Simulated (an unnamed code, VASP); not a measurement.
## One calculation of C, two programs

INCAR

```
PREC     = Accurate       # precision mode
ENCUT    = 600            # plane-wave cutoff, eV
EDIFF    = 1E-6           # SCF threshold, eV
ISMEAR   = -1             # smearing method
SIGMA    = 0.1            # smearing width, eV
LREAL    = False          # projectors in reciprocal space
LASPH    = True           # aspherical terms in the spheres
NELM     = 120            # most SCF steps
ALGO     = Normal         # electronic algorithm
ISIF     = 2              # what is computed and relaxed
LWAVE    = False          # write WAVECAR
LCHARG   = False          # write CHGCAR
GGA      = PS             # functional
NBANDS   = 16             # bands
GGA_COMPAT= False
```

File KPOINTS:

```
regular mesh
0
Gamma
  16 16 5
```

File POSCAR:

```
C
1.0
    1.2403284800     -2.1483326200      0.0000000000
    1.2403284800      2.1483326200      0.0000000000
    0.0000000000      0.0000000000      7.0319262817
C
4
Direct
    0.0833790000      0.9166210000      0.7531380000
    0.5833790000      0.4166210000      0.2468620000
    0.9166210000      0.0833790000      0.2468620000
    0.4166210000      0.5833790000      0.7531380000
```

Input for the unnamed code:

```yaml
crystal:
  lattice:
    - [1.24032848, -2.14833262, 0.0]
    - [1.24032848, 2.14833262, 0.0]
    - [0.0, 0.0, 7.031926281737085]
  atoms:
    - { symbol: C, position: [0.083379, 0.916621, 0.753138] }
    - { symbol: C, position: [0.583379, 0.416621, 0.246862] }
    - { symbol: C, position: [0.916621, 0.083379, 0.246862] }
    - { symbol: C, position: [0.416621, 0.583379, 0.753138] }
basis:
  ecutwfc: 420.0
kpoints:
  mp_grid:
    grid: [16, 16, 5]
hamiltonian:
  xc: pbesol
scf:
  occupations:
    method: fermi_dirac
output:
  stress: true
```

Alike in both runs: task single point; functional PBEsol; k mesh 16 × 16 × 5; no spin polarisation.

|  | VASP | unnamed code |
| --- | --- | --- |
| version | VASP 6.6.1 | unnamed code |
| potentials or method | VASP PAW PBE potentials, release 64 (C), cutoff 600 eV | plane waves, PAW |
| occupations | fermi-dirac, width 0.1 eV | fermi-dirac |
| valence electrons in the cell | 16 | 16 |

VASP gave:

| Quantity | Value |
| --- | --- |
| pressure (GPa) | -6.4 |
| traceless stress, the component that is largest in VASP (GPa) | 6.80 |

Problem. Estimate the unnamed code's values.

Solution. Pressure (GPa): -6.7; traceless stress, the component that is largest in VASP (GPa): 7.32.

VASP's potentials were made for PBE, not for PBEsol.
